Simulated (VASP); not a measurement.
# GdO2 (P-3m1) in VASP: a series of runs, part 2 of 2

VASP 6.6.1.

**3. Single point, PBEsol, collinear spin, ferromagnetic start (15.63 Å³/atom)**

This run uses another cell than the first one, of 15.63 Å³/atom.

Contents of INCAR:

```
ALGO     = Normal         # electronic algorithm
EDIFF    = 1E-6           # SCF threshold, eV
ENCUT    = 600            # plane-wave cutoff, eV
GGA      = PS             # functional
GGA_COMPAT= F            
ISIF     = 2              # what is computed and relaxed
ISMEAR   = 0              # smearing method
ISPIN    = 2              # spin polarisation
LASPH    = T              # aspherical terms in the spheres
LCHARG   = F              # write CHGCAR
LMAXMIX  = 6              # l up to which the mixer works
LORBIT   = 11             # projections on sites
LREAL    = F              # projectors in reciprocal space
LWAVE    = F              # write WAVECAR
MAGMOM   = 7.23 0 0       # initial moments
NBANDS   = 26             # bands
NELM     = 200            # most SCF steps
PREC     = Accurate       # precision mode
SIGMA    = 0.05           # smearing width, eV
```

Contents of KPOINTS:

```
k-points
0
Gamma
  10 10 6
```

Contents of POSCAR:

```
GdO2
1.0
    3.5369817402      0.0000000000      0.0000000000
   -1.7684908701      3.0631160398      0.0000000000
    0.0000000000      0.0000000000      4.3273659103
Gd O
1 2
Direct
    0.0000000000      0.0000000000      0.0000000000
    0.3333333333      0.6666666667      0.2157542597
    0.6666666667      0.3333333333      0.7842457403
```

Potentials or basis: VASP PAW PBE potentials, release 64 (Gd, O).

On the command line:

```bash
$ cat potpaw_PBE.64/Gd/POTCAR potpaw_PBE.64/O/POTCAR > POTCAR
$ mpirun -np 1 vasp_std > vasp.out
```

Run time: 26 min. Hardware: 1 thread of Oxide Virtual Turin-like, shared host; peak memory 0.3 GiB.

The run converged. Its results:

```yaml
Free_energy: -29.9089 eV
Pressure: 0.8 GPa
Largest_force: 0.063 eV/Å
Band_gap_on_the_k_mesh: zero (filled and empty bands overlap)
Net_moment: 6.00 μB per cell
Site_moments: Gd +6.60; O -0.34 μB
Valence_electrons_inside_the_program's_atomic_spheres: Gd 15.22; O 4.93
```

Forces in eV/Å, atoms in the order of the input:
```
Gd   0.000  0.000  0.000
O    0.000  0.000  0.063
O    0.000  0.000 -0.063
```

Stress tensor (GPa, compression positive):
```
0.99 0.00 0.00
0.00 0.99 0.00
0.00 0.00 0.37
```

Levels at points of the mesh, in eV from the Fermi level:
Spin up:
| k point | band 14 | band 15 | band 16 | band 17 | band 18 | band 19 | band 20 | band 21 | band 22 | band 23 |
| --- | --- | --- | --- | --- | --- | --- | --- | --- | --- | --- |
| (0.00, 0.00, 0.00) | -2.19 | -2.18 | -2.14 | 0.35 | 0.35 | 0.47 | 4.76 | 6.21 | 6.21 | 8.30 |
| (0.50, 0.00, 0.00) | -2.15 | -1.90 | -1.16 | -0.57 | -0.41 | -0.19 | 4.76 | 5.82 | 7.81 | 9.72 |
| (0.00, 0.00, 0.50) | -2.18 | -2.14 | -1.95 | -0.65 | 0.21 | 0.21 | 5.85 | 5.85 | 7.38 | 8.14 |
| (0.50, 0.00, 0.50) | -2.17 | -2.15 | -1.19 | -0.59 | -0.16 | 0.45 | 6.15 | 6.94 | 7.61 | 9.35 |
Spin down:
| k point | band 8 | band 9 | band 10 | band 11 | band 12 | band 13 | band 14 | band 15 | band 16 | band 17 |
| --- | --- | --- | --- | --- | --- | --- | --- | --- | --- | --- |
| (0.00, 0.00, 0.00) | -3.46 | -3.41 | -0.99 | -0.99 | -0.93 | 2.88 | 3.00 | 3.00 | 3.14 | 3.39 |
| (0.50, 0.00, 0.00) | -2.24 | -1.67 | -1.65 | -1.34 | -1.21 | 2.88 | 2.90 | 3.00 | 3.04 | 3.10 |
| (0.00, 0.00, 0.50) | -3.37 | -2.40 | -2.21 | -1.16 | -1.16 | 2.84 | 3.02 | 3.02 | 3.14 | 3.35 |
| (0.50, 0.00, 0.50) | -2.53 | -1.84 | -1.14 | -1.10 | -0.85 | 2.91 | 2.91 | 2.97 | 3.02 | 3.05 |

Caveat: the PAW data sets were made with another functional, which shifts forces and pressure a little; spin-orbit coupling is left out, which moves the levels of the heavy elements; a cell with one magnetic atom can't hold antiferromagnetic order, which such compounds often take; semilocal functionals describe open f shells poorly, which spoils levels, moments and volumes. The state reached can hang on the start; a lower one may exist.

**4. Single point, PBEsol, collinear spin, ferromagnetic start**

This run uses another cell than the first one, of 15.95 Å³/atom.

Contents of INCAR:

```
SYSTEM = GdO2
ALGO = Normal ; EDIFF = 1E-6
ENCUT = 600 ; GGA = PS
GGA_COMPAT = .FALSE. ; ISIF = 2
ISMEAR = 0 ; ISPIN = 2
LASPH = .TRUE. ; LCHARG = .TRUE.
LELF = .TRUE. ; LMAXMIX = 6
LORBIT = 11 ; LREAL = .FALSE.
LVHAR = .TRUE. ; LWAVE = .FALSE.
MAGMOM = 7 0 0 ; NBANDS = 26
NELM = 200 ; PREC = Accurate
SIGMA = 0.05
```

Contents of KPOINTS:

```
k-points
0
G
  10 10 6
  0 0 0
```

Contents of POSCAR:

```
GdO2
1.0
    3.5389310210      0.0000000000      0.0000000000
   -1.7694655105      3.0648041664      0.0000000000
    0.0000000000      0.0000000000      4.4108164337
Gd O
1 2
Direct
    0.0000000000      0.0000000000      0.0000000000
    0.3333333333      0.6666666667      0.2116975192
    0.6666666667      0.3333333333      0.7883024808
```

On the command line:

```bash
$ cat potpaw_PBE.64/Gd/POTCAR potpaw_PBE.64/O/POTCAR > POTCAR
$ mpirun -np 1 vasp_std > vasp.out
```

Wall time 25 min (1 thread of Oxide Virtual Turin-like, shared host); peak memory 0.31 GiB.

Results (log left out):

- Free energy: -29.9099 eV
- Pressure: 0.5 GPa
- Largest force: 0.052 eV/Å
- Band gap on the k mesh: zero (filled and empty bands overlap)
- Net moment: 6.00 μB per cell
- Site moments: Gd +6.60; O -0.34 μB
- Valence electrons inside the program's atomic spheres: Gd 15.22; O 4.93

Forces on the atoms (eV/Å):
```
Gd   0.000  0.000  0.000
O    0.000  0.000  0.052
O    0.000  0.000 -0.052
```

Stress tensor (GPa, compression positive):
```
0.69 0.00 0.00
0.00 0.69 0.00
0.00 0.00 0.06
```

Levels at points of the mesh, in eV from the Fermi level:
Spin up:
| k point | band 16 | band 17 | band 18 | band 19 | band 20 | band 21 |
| --- | --- | --- | --- | --- | --- | --- |
| (0.00, 0.00, 0.00) | -2.14 | 0.34 | 0.34 | 0.42 | 4.75 | 6.19 |
| (0.50, 0.00, 0.00) | -1.13 | -0.60 | -0.39 | -0.17 | 4.84 | 5.83 |
| (0.00, 0.00, 0.50) | -1.97 | -0.63 | 0.22 | 0.22 | 5.87 | 5.87 |
| (0.50, 0.00, 0.50) | -1.15 | -0.62 | -0.17 | 0.42 | 6.12 | 6.84 |
Spin down:
| k point | band 8 | band 9 | band 10 | band 11 | band 12 | band 13 | band 14 | band 15 | band 16 | band 17 |
| --- | --- | --- | --- | --- | --- | --- | --- | --- | --- | --- |
| (0.00, 0.00, 0.00) | -3.44 | -3.36 | -1.00 | -1.00 | -0.98 | 2.87 | 3.00 | 3.00 | 3.14 | 3.38 |
| (0.50, 0.00, 0.00) | -2.25 | -1.63 | -1.61 | -1.32 | -1.23 | 2.87 | 2.89 | 3.00 | 3.03 | 3.09 |
| (0.00, 0.00, 0.50) | -3.37 | -2.42 | -2.16 | -1.14 | -1.14 | 2.83 | 3.02 | 3.02 | 3.14 | 3.34 |
| (0.50, 0.00, 0.50) | -2.50 | -1.80 | -1.16 | -1.11 | -0.88 | 2.90 | 2.91 | 2.97 | 3.01 | 3.04 |

Caveat: the PAW data sets were made with another functional, which shifts forces and pressure a little; spin-orbit coupling is left out, which moves the levels of the heavy elements; a cell with one magnetic atom can't hold antiferromagnetic order, which such compounds often take; semilocal functionals describe open f shells poorly, which spoils levels, moments and volumes. The state reached can hang on the start; a lower one may exist.

**5. Single point, PBEsol, collinear spin, ferromagnetic start (16.27 Å³/atom)**

This run uses another cell than the first one, of 16.27 Å³/atom.

Contents of INCAR:

```
SYSTEM = GdO2
  ALGO = Normal
  EDIFF = 1E-6
  ENCUT = 600
  GGA = PS
  GGA_COMPAT = .FALSE.
  ISIF = 2
  ISMEAR = 0
  ISPIN = 2
  LASPH = .TRUE.
  LCHARG = .FALSE.
  LMAXMIX = 6
  LORBIT = 11
  LREAL = .FALSE.
  LWAVE = .FALSE.
  MAGMOM = 7.23 0 0
  NBANDS = 26
  NELM = 200
  PREC = Accurate
  SIGMA = 0.05
```

KPOINTS is that of step 4.

Contents of POSCAR:

```
GdO2
1.0
    3.5405407381      0.0000000000      0.0000000000
   -1.7702703690      3.0661982223      0.0000000000
    0.0000000000      0.0000000000      4.4949426959
Gd O
1 2
Direct
    0.0000000000      0.0000000000      0.0000000000
    0.3333333333      0.6666666667      0.2077527724
    0.6666666667      0.3333333333      0.7922472276
```

On the command line:

```bash
$ cat potpaw_PBE.64/Gd/POTCAR potpaw_PBE.64/O/POTCAR > POTCAR
$ mpirun -np 1 vasp_std > vasp.out
```

It took 27 min on 1 thread of Oxide Virtual Turin-like, shared host; peak memory 0.31 GiB.

The run converged. Its results:

* Free energy: -29.9094 eV
* Pressure: 0.3 GPa
* Largest force: 0.041 eV/Å
* Band gap on the k mesh: zero (filled and empty bands overlap)
* Net moment: 6.00 μB per cell
* Site moments: Gd +6.60; O -0.34 μB
* Valence electrons inside the program's atomic spheres: Gd 15.21; O 4.93

Forces on the atoms (eV/Å):
```
Gd   0.000  0.000  0.000
O    0.000  0.000  0.041
O    0.000  0.000 -0.041
```

Stress tensor (GPa, compression positive):
```
 0.53  0.00  0.00
 0.00  0.53  0.00
 0.00  0.00 -0.08
```

Levels at points of the mesh, in eV from the Fermi level:
Spin up:
| k point | band 15 | band 16 | band 17 | band 18 | band 19 | band 20 | band 21 | band 22 |
| --- | --- | --- | --- | --- | --- | --- | --- | --- |
| (0.00, 0.00, 0.00) | -2.19 | -2.15 | 0.33 | 0.33 | 0.38 | 4.73 | 6.17 | 6.17 |
| (0.50, 0.00, 0.00) | -1.93 | -1.10 | -0.62 | -0.38 | -0.15 | 4.92 | 5.83 | 7.78 |
| (0.00, 0.00, 0.50) | -2.15 | -2.00 | -0.60 | 0.23 | 0.23 | 5.90 | 5.90 | 7.15 |
| (0.50, 0.00, 0.50) | -2.15 | -1.12 | -0.65 | -0.19 | 0.39 | 6.09 | 6.75 | 7.62 |
Spin down:
```csv
k point,band 10,band 11,band 12,band 13,band 14,band 15
"(0.00, 0.00, 0.00)",-1.03,-1.01,-1.01,2.87,3.00,3.00
"(0.50, 0.00, 0.00)",-1.58,-1.30,-1.26,2.87,2.89,3.00
"(0.00, 0.00, 0.50)",-2.12,-1.12,-1.12,2.84,3.01,3.01
"(0.50, 0.00, 0.50)",-1.19,-1.13,-0.91,2.90,2.90,2.97
```

Caveat: the PAW data sets were made with another functional, which shifts forces and pressure a little; spin-orbit coupling is left out, which moves the levels of the heavy elements; a cell with one magnetic atom can't hold antiferromagnetic order, which such compounds often take; semilocal functionals describe open f shells poorly, which spoils levels, moments and volumes.

**6. Overview**

| cell | gap on the mesh (eV) | pressure (GPa) | moment (μB) | largest force (eV/Å) |
| --- | --- | --- | --- | --- |
| a = 3.533, b = 3.533, c = 4.249 Å, angles 90.0, 90.0, 120.0°, 3 atoms, atomic positions A | none | 1.2 | 6.00 | 0.05 |
| a = 3.537, b = 3.537, c = 4.327 Å, angles 90.0, 90.0, 120.0°, 3 atoms, atomic positions B | none | 0.8 | 6.00 | 0.06 |
| a = 3.539, b = 3.539, c = 4.411 Å, angles 90.0, 90.0, 120.0°, 3 atoms, atomic positions C | none | 0.5 | 6.00 | 0.05 |
| a = 3.541, b = 3.541, c = 4.495 Å, angles 90.0, 90.0, 120.0°, 3 atoms, atomic positions D | none | 0.3 | 6.00 | 0.04 |

Alike in all rows: task single point; level PBEsol; potentials or basis VASP PAW PBE potentials, release 64 (Gd, O); spin collinear, ferromagnetic start; k mesh 10 × 10 × 6; cutoff (eV) 600; smearing gaussian 0.05 eV.

Caveats: the PAW data sets were made with another functional, which shifts forces and pressure a little; spin-orbit coupling is left out, which moves the levels of the heavy elements; a cell with one magnetic atom can't hold antiferromagnetic order, which such compounds often take; semilocal functionals describe open f shells poorly, which spoils levels, moments and volumes.

Absolute energies hang on the potentials; compare differences alone.
